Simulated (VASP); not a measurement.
Set up this calculation in VASP 6.6.1, as the native input.

```yaml
Task: single point
Functional: PBEsol
Potentials_or_basis: VASP PAW PBE potentials, release 64 (Al, Co)
Cutoff: 520 eV
k_mesh: 22 × 16 × 16
Occupations: gaussian, width 0.15 eV
Spin: no spin polarisation
Dipole_correction: no
Further_INCAR_settings: ALGO = Fast; EDIFF = 1e-07; NBANDS = 20
```

The structure of AlCo lies in POSCAR:

```
AlCo
1.0
   -2.8225855360      0.0000000000      0.0000000000
    0.0000000000      2.8225855360      2.8225855360
    0.0000000000      2.8225855360     -2.8225855360
Al Co
2 2
Direct
    0.0000000000     -0.0354285100      0.0354285100
    0.0000000000      0.4645714900      0.5354285100
    0.5000000000      0.5162203275     -0.0162203275
    0.5000000000      0.0162203275      0.4837796725
```

This cell differs from its parent crystal: atoms displaced along a vibrational mode.

One way to write it, as run:

INCAR

```
  ALGO = Fast
  EDIFF = 1E-7
  ENCUT = 520
  GGA = PS
  ISIF = 2
  ISMEAR = 0
  LASPH = True
  LCHARG = False
  LREAL = False
  LWAVE = False
  NBANDS = 20
  NELM = 60
  PREC = Accurate
  SIGMA = 0.15
```

KPOINTS

```
k-points
0
Gamma
  22 16 16
```

Potentials or basis: VASP PAW PBE potentials, release 64 (Al, Co).

The run is started by

```bash
$ cat potpaw_PBE.64/Al/POTCAR potpaw_PBE.64/Co/POTCAR > POTCAR
$ mpirun -np 1 vasp_std > vasp.out
```

It gave:

- Pressure: 6.9 GPa
- Largest force: 2.287 eV/Å
- Band gap on the k mesh: zero (bands 12 and 13 overlap by 1.06 eV)

Caveat: the cell differs from its parent crystal (atoms displaced along a vibrational mode); the stress differs along the axes, from 3 to 9 GPa; the PAW data sets were made with another functional, which shifts forces and pressure a little; the run has no spin polarisation.

Run time: 9 min on 1 thread of Oxide Virtual Turin-like Processor, with other jobs on the host, peak memory 0.7 GiB.
